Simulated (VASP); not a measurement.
# Cs in VASP: single point with PBE

Aim: the single point of Cs with PBE.

Everything below comes from runs of VASP 6.6.1. Logs are shortened: lines on timing, memory, paths and dates and some standing lists are left out, and cuts for length are marked.

## Step 1: The cell of the first run

The cell holds a sublattice, 2 atoms: a = 4.404 Å, b = 4.404 Å, c = 7.471 Å, α = 107.14°, β = 107.14°, γ = 90.00°.

## Step 2: Single point, PBE

INCAR reads:

```
PREC = Accurate ; ENCUT = 400
EDIFF = 1E-6 ; ISMEAR = 0
SIGMA = 0.1 ; LREAL = F
LASPH = T ; NELM = 120
ALGO = Normal ; ISIF = 2
LWAVE = F ; LCHARG = F
GGA = PE ; NBANDS = 16
GGA_COMPAT = F
```

KPOINTS reads:

```
regular mesh
0
Gamma
  6 6 6
```

POSCAR reads:

```
Cs
1.0
    0.0000000000     -4.4042849400      0.0000000000
    4.4042849400      0.0000000000      0.0000000000
   -2.2021424700      2.2021424700      6.7914523600
Cs
2
Direct
    0.3492092100      0.3492092100      0.6984184200
    0.6507907900      0.6507907900      0.3015815800
```

Potentials or basis: VASP PAW PBE potentials, release 64 (Cs_sv).

The run is started by

```bash
> cat potpaw_PBE.64/Cs_sv/POTCAR > POTCAR
> mpirun -np 1 vasp_std > vasp.out
```

OUTCAR:

```text
PREC = Accurate
   ENCUT = 400
   EDIFF = 1E-6
   ISMEAR = 0
   LREAL = F
   LASPH = T
   NELM = 120
   ISIF = 2
   GGA = PE

 ion  position               nearest neighbor table
   1  0.349  0.349  0.698-
   2  0.651  0.651  0.302-

  LATTYP: Found a body centered tetragonal cell.
 ALAT       =     4.4042849400
 C/A-ratio  =     3.0840204267

  Lattice vectors:

 A1 = (  -2.2021424700,  -2.2021424700,  -6.7914523600)
 A2 = (   2.2021424700,   2.2021424700,  -6.7914523600)
 A3 = (   2.2021424700,  -2.2021424700,   6.7914523600)

Analysis of symmetry for initial positions (statically):
=====================================================================
 Subroutine PRICEL returns:
 Original cell was already a primitive cell.

 Routine SETGRP: Setting up the symmetry group for a
 body centered tetragonal supercell.

 Subroutine GETGRP returns: Found 16 space group operations
 (whereof 16 operations were pure point group operations)
 out of a pool of 16 trial point group operations.

The static configuration has the point symmetry D_4h.

Analysis of symmetry for dynamics (positions and initial velocities):
=====================================================================
 Subroutine PRICEL returns:
 Original cell was already a primitive cell.

 Routine SETGRP: Setting up the symmetry group for a
 body centered tetragonal supercell.

 Subroutine GETGRP returns: Found 16 space group operations
 (whereof 16 operations were pure point group operations)
 out of a pool of 16 trial point group operations.

The dynamic configuration has the point symmetry D_4h.

 Subroutine INISYM returns: Found 16 space group operations
 (whereof 16 operations are pure point group operations),
 and found     1 'primitive' translations

----------------------------------------------------------------------------------------

                                     Primitive cell

  volume of cell :     131.7387

  direct lattice vectors                    reciprocal lattice vectors
     0.000000000 -4.404284940  0.000000000     0.000000000 -0.227051613  0.073621955
     4.404284940  0.000000000  0.000000000     0.227051613  0.000000000  0.073621955
    -2.202142470  2.202142470  6.791452360     0.000000000  0.000000000  0.147243910

  length of vectors
     4.404284940  4.404284940  7.471458229     0.238689395  0.238689395  0.147243910

  position of ions in fractional coordinates (direct lattice)
     0.349209210  0.349209210  0.698418420
     0.650790790  0.650790790  0.301581580

  ion indices of the primitive-cell ions
   primitive index   ion index
                 1           1
                 2           2

----------------------------------------------------------------------------------------

 KPOINTS: regular mesh

Automatic generation of k-mesh.
 Grid dimensions read from file:
 generate k-points for:    6    6    6

 Generating k-lattice:

  Cartesian coordinates                     Fractional coordinates (reciprocal lattice)
     0.000000000 -0.037841936  0.012270326     0.166666667  0.000000000  0.000000000
     0.037841936  0.000000000  0.012270326     0.000000000  0.166666667  0.000000000
     0.000000000  0.000000000  0.024540652     0.000000000  0.000000000  0.166666667

  Length of vectors
     0.039781566  0.039781566  0.024540652

  Shift w.r.t. Gamma in fractional coordinates (k-lattice)
     0.000000000  0.000000000  0.000000000

 Subroutine IBZKPT returns following result:
 ===========================================

 Found     30 irreducible k-points:

 Following reciprocal coordinates:
            Coordinates               Weight
  0.000000  0.000000  0.000000      1.000000
  0.166667  0.000000  0.000000      8.000000
  0.333333  0.000000 -0.000000      8.000000
  0.500000  0.000000  0.000000      4.000000
  0.166667  0.166667  0.000000      8.000000
  0.333333  0.166667 -0.000000     16.000000
[... 16 lines left out ...]
 -0.333333  0.333333  0.166667      8.000000
  0.500000  0.500000  0.166667      4.000000
 [... further k-points ...]
   k-points           NKPTS =     30   k-points in BZ     NKDIM =     30   number of bands    NBANDS=     16
   number of dos      NEDOS =    301   number of ions     NIONS =      2
   total plane-waves  NPLWV =  45000
   dimension x,y,z NGX =    30 NGY =   30 NGZ =   50
   dimension x,y,z NGXF=    60 NGYF=   60 NGZF=  100
   ions per type =               2
   NGX,Y,Z   is equivalent  to a cutoff of  11.32, 11.32, 11.13 a.u.
   NGXF,Y,Z  is equivalent  to a cutoff of  22.65, 22.65, 22.25 a.u.
 SYSTEM =  unknown system
   PREC   = accura    normal or accurate (medium, high low for compatibility)
   ISTART =      0    job   : 0-new  1-cont  2-samecut
   ICHARG =      2    charge: 1-file 2-atom 10-const
   ISPIN  =      1    spin polarized calculation?
   LNONCOLLINEAR =      F non collinear calculations
   LSORBIT =      F    spin-orbit coupling
   LASPH  =      T    aspherical Exc in radial PAW
   ENCUT  =  400.0 eV  29.40 Ry    5.42 a.u.   7.18  7.18 12.18*2*pi/ulx,y,z
   NELM   =    120;   NELMIN=  2; NELMDL= -5     # of ELM steps
   EDIFF  = 0.1E-05   stopping-criterion for ELM
   LREAL  =      F    real-space projection
   EDIFFG = 0.1E-04   stopping-criterion for IOM
   NSW    =      0    number of steps for IOM
   IBRION =     -1    ionic relax: 0-MD 1-quasi-New 2-CG
   NFREE  =      0    steps in history (QN), initial steepest desc. (CG)
   ISIF   =      2    stress and relaxation
   ISYM   =      2    0-nonsym 1-usesym 2-fastsym
   POTIM  = 0.5000    time-step for ionic-motion
   TEBEG  =    0.0;   TEEND  =   0.0 temperature during run
   PSTRESS=    0.0 pullay stress
   NELECT =      18.0000    total number of electrons
   NUPDOWN=      -1.0000    fix difference up-down
   EMIN   =  10.00;   EMAX   =-10.00  energy-range for DOS
   EFERMI =   0.00;   METHOD = LEGACY
   ISMEAR =     0;   SIGMA  =   0.10  broadening in eV -4-tet -1-fermi 0-gaus
   EFERMI_NEDOS =   21; number of points for ismear=-14 and -15
   IALGO  =     38    algorithm
   IMIX   =      4    mixing-type and parameters
     AMIX     =   0.40;   BMIX     =  1.00
     AMIX_MAG =   1.60;   BMIX_MAG =  1.00
  volume/ion in A,a.u.               =      65.87       444.51
  Fermi-wavevector in a.u.,A,eV,Ry     =   0.843195  1.593407  9.673432  0.710977
  Thomas-Fermi vector in A             =   1.958023
   LORBIT       =      0    0 simple, 1 ext, 2 COOP (PROOUT), +10 PAW based schemes
   GGA     = PE    functional components
   LHFCALC =     F    Hartree Fock is set to
   AEXX    =    0.0000 exact exchange contribution
   IVDW    =     0    specifies the selected vdW correction
   LEPSILON=     F    determine dielectric tensor
   LRPA    =     F    only Hartree local field effects (RPA)
 non-spin polarized calculation
 Gauss-broadening in eV      SIGMA  =   0.10
  energy-cutoff  :      400.00
  volume of cell :      131.74
 maximum number of plane-waves:      2418
 NGX is ok and might be reduce to    30
   NGX = 15   NGY = 15   NGZ = 25

 number of electron      17.9999995 magnetization

 Free energy of the ion-electron system (eV)
  ---------------------------------------------------
  ext. energy  EPLUGINS =         0.00000000
  ---------------------------------------------------
  free energy    TOTEN  =        -0.76752267 eV

  energy without entropy =       -0.75338598  energy(sigma->0) =       -0.76045432

 E-fermi :   2.2889     XC(G=0):  -7.0234

 val. band max:        2.2867105983   @ k =  -0.3333   0.5000   0.1667
 cond. band min:       2.3017759417   @ k =   0.3333   0.0000   0.1667
 fundamental gap:      0.0150653435
 Fermi energy:         2.2888963629

 k-point     1 :       0.0000    0.0000    0.0000
  band No.  band energies     occupation
      1     -21.7742      2.00000
      2     -21.5921      2.00000
      3      -9.1089      2.00000
      4      -8.4401      2.00000
      5      -8.4401      2.00000
      6      -8.1376      2.00000
[... 8 lines left out ...]
     15       5.7199      0.00000
     16       5.7199      0.00000

 k-point     2 :       0.1667    0.0000    0.0000
  band No.  band energies     occupation
      1     -21.7544      2.00000
      2     -21.5954      2.00000
      3      -9.0759      2.00000
      4      -8.6129      2.00000
      5      -8.4091      2.00000
      6      -8.2658      2.00000
[... 8 lines left out ...]
     15       5.4788      0.00000
     16       5.4925      0.00000

 k-point     3 :       0.3333    0.0000   -0.0000
  band No.  band energies     occupation
      1     -21.7065      2.00000
      2     -21.6100      2.00000
      3      -9.0552      2.00000
      4      -8.8864      2.00000
      5      -8.4271      2.00000
      6      -8.3318      2.00000
[... 8 lines left out ...]
     15       5.1770      0.00000
     16       5.1882      0.00000

 k-point     4 :       0.5000    0.0000    0.0000
  band No.  band energies     occupation
      1     -21.6674      2.00000
      2     -21.6324      2.00000
      3      -9.0864      2.00000
      4      -9.0062      2.00000
      5      -8.4292      2.00000
      6      -8.2611      2.00000
[... 8 lines left out ...]
     15       4.8842      0.00000
     16       5.2071      0.00000

 k-point     5 :       0.1667    0.1667    0.0000
  band No.  band energies     occupation
      1     -21.7326      2.00000
      2     -21.6008      2.00000
      3      -9.0191      2.00000
      4      -8.5967      2.00000
      5      -8.5838      2.00000
      6      -8.3042      2.00000
[... 8 lines left out ...]
     15       5.3408      0.00000
     16       5.4459      0.00000

 k-point     6 :       0.3333    0.1667   -0.0000
  band No.  band energies     occupation
      1     -21.6866      2.00000
      2     -21.6134      2.00000
      3      -8.9914      2.00000
      4      -8.8718      2.00000
      5      -8.5487      2.00000
      6      -8.3833      2.00000
[... 8 lines left out ...]
     15       5.2872      0.00000
     16       5.3969      0.00000

 k-point     7 :       0.5000    0.1667    0.0000
  band No.  band energies     occupation
      1     -21.6590      2.00000
      2     -21.6241      2.00000
      3      -9.0559      2.00000
      4      -8.9669      2.00000
      5      -8.5291      2.00000
      6      -8.3398      2.00000
[... 8 lines left out ...]
     15       5.2457      0.00000
     16       5.3023      0.00000

 k-point     8 :      -0.3333    0.1667    0.0000
  band No.  band energies     occupation
      1     -21.6979      2.00000
      2     -21.6017      2.00000
      3      -9.0472      2.00000
      4      -8.8372      2.00000
      5      -8.5087      2.00000
      6      -8.4468      2.00000
[... 8 lines left out ...]
     15       4.9869      0.00000
     16       5.3173      0.00000

 k-point     9 :      -0.1667    0.1667    0.0000
  band No.  band energies     occupation
      1     -21.7395      2.00000
      2     -21.5935      2.00000
      3      -9.0666      2.00000
      4      -8.5842      2.00000
      5      -8.5534      2.00000
      6      -8.3289      2.00000
[... 8 lines left out ...]
     15       5.2732      0.00000
     16       5.5356      0.00000
[... 172 lines left out ...]
 k-point    19 :       0.1667    0.1667    0.1667
  band No.  band energies     occupation
      1     -21.7160      2.00000
      2     -21.6182      2.00000
      3      -8.8937      2.00000
      4      -8.6477      2.00000
      5      -8.6190      2.00000
      6      -8.2826      2.00000
[... 8 lines left out ...]
     15       5.1859      0.00000
     16       5.4247      0.00000

 k-point    20 :       0.3333    0.1667    0.1667
  band No.  band energies     occupation
      1     -21.6693      2.00000
      2     -21.6311      2.00000
      3      -8.9592      2.00000
      4      -8.8547      2.00000
      5      -8.5910      2.00000
      6      -8.3249      2.00000
[... 8 lines left out ...]
     15       5.2191      0.00000
     16       5.5641      0.00000

 k-point    21 :       0.5000    0.1667    0.1667
  band No.  band energies     occupation
      1     -21.6590      2.00000
      2     -21.6241      2.00000
      3      -9.0770      2.00000
      4      -8.9346      2.00000
      5      -8.5423      2.00000
      6      -8.3397      2.00000
[... 8 lines left out ...]
     15       5.1376      0.00000
     16       5.3122      0.00000

 k-point    22 :       0.3333    0.3333    0.1667
  band No.  band energies     occupation
      1     -21.6346      2.00000
      2     -21.6320      2.00000
      3      -8.9019      2.00000
      4      -8.8826      2.00000
      5      -8.7981      2.00000
      6      -8.3494      2.00000
[... 8 lines left out ...]
     15       5.2955      0.00000
     16       6.2330      0.00000

 k-point    23 :      -0.3333    0.3333    0.1667
  band No.  band energies     occupation
      1     -21.6643      2.00000
      2     -21.6019      2.00000
      3      -8.9907      2.00000
      4      -8.8649      2.00000
      5      -8.6873      2.00000
      6      -8.4931      2.00000
[... 8 lines left out ...]
     15       5.5400      0.00000
     16       5.7248      0.00000

 k-point    24 :       0.5000    0.5000    0.1667
  band No.  band energies     occupation
      1     -21.6335      2.00000
      2     -21.5991      2.00000
      3      -9.0163      2.00000
      4      -8.9897      2.00000
      5      -8.6974      2.00000
      6      -8.4680      2.00000
[... 8 lines left out ...]
     15       5.4026      0.00000
     16       6.7992      0.00000

 [... further k-points ...]

------------------------ aborting loop because EDIFF is reached ----------------------------------------

  FORCE on cell =-STRESS in cart. coord.  units (eV):
  Direction    XX          YY          ZZ          XY          YZ          ZX
  --------------------------------------------------------------------------------------
  -------------------------------------------------------------------------------------
  Total        2.0487916      2.0487916      2.1340454      0.0000000     -0.0000000     -0.0000000
  in kB       24.9169501     24.9169501     25.9537880      0.0000000     -0.0000000     -0.0000000
  external PRESSURE =      25.2625627 kB  Pullay stress =       0.0000000 kB

 VOLUME and BASIS-vectors are now :
 -----------------------------------------------------------------------------
  energy-cutoff  :      400.00
  volume of cell :      131.74
      direct lattice vectors                 reciprocal lattice vectors
     0.000000000 -4.404284940  0.000000000     0.000000000 -0.227051613  0.073621955
     4.404284940  0.000000000  0.000000000     0.227051613  0.000000000  0.073621955
    -2.202142470  2.202142470  6.791452360     0.000000000  0.000000000  0.147243910

 POSITION                                       TOTAL-FORCE (eV/Angst)
 -----------------------------------------------------------------------------------
     -0.00000      0.00000      4.74328        -0.000000      0.000000      0.493785
      2.20214     -2.20214      2.04818         0.000000     -0.000000     -0.493785
 -----------------------------------------------------------------------------------
    total drift:                                0.000000      0.000000      0.000000

  FREE ENERGIE OF THE ION-ELECTRON SYSTEM (eV)
  ---------------------------------------------------
  free  energy   TOTEN  =        -0.7675226688 eV

  energy  without entropy=       -0.7533859774  energy(sigma->0) =       -0.76045432
```

It took 26 s on 1 thread of AMD EPYC 7R43 (Zen 3), shared host; peak memory 0.17 GiB.

What came out:

```yaml
Free_energy: -0.7675 eV
Pressure: 2.5 GPa
Largest_force: 0.494 eV/Å
Band_gap_on_the_k_mesh: zero (bands 9 and 10 overlap by 1.09 eV)
```

Forces in eV/Å, atoms in the order of the input:
```
Cs   0.000  0.000  0.494
Cs   0.000  0.000 -0.494
```

Caveat: spin-orbit coupling is left out, which moves the levels of the heavy elements.
